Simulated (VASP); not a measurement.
A run of VASP 6.6.1:

INCAR

```
  PREC = Accurate
  ENCUT = 400
  EDIFF = 1E-6
  ISMEAR = 0
  SIGMA = 0.04
  LREAL = False
  LASPH = True
  NELM = 120
  ALGO = Normal
  ISIF = 2
  LWAVE = False
  LCHARG = True
  LDIPOL = True
  IDIPOL = 3
  DIPOL = 0.5 0.5 0.415
  LELF = True
  LVHAR = True
  LVACPOTAV = True
  NBANDS = 18
  GGA_COMPAT = False
  NELMDL = -8
```

Contents of KPOINTS:

```
Automatic mesh
0
Gamma
  12 12 1
```

The input POSCAR:

```
Te2Pt
1.0
    3.9444872027      0.0000000000      0.0000000000
   -1.9722436014      3.4160261224      0.0000000000
    0.0000000000      0.0000000000     21.4600000000
Te Pt
2 1
Direct
    0.3333333333      0.6666666667      0.3511339786
    0.6666666667      0.3333333333      0.4790055239
    0.0000000000      0.0000000000      0.4149472285
```

Potentials or basis: VASP PAW LDA potentials, release 64 (Te, Pt).

Command:

```bash
$ cat potpaw_LDA.64/Te/POTCAR potpaw_LDA.64/Pt/POTCAR > POTCAR
$ mpirun -np 1 vasp_std > vasp.out
```

Hardware: 1 thread of Intel Xeon 8481C, on a shared host.

Task: How long does it take, and how much memory?

Result: Wall time 100 s on 1 thread of Intel Xeon 8481C (shared host), peak memory 0.29 GiB. Counts: scf iterations 24, k points 19.
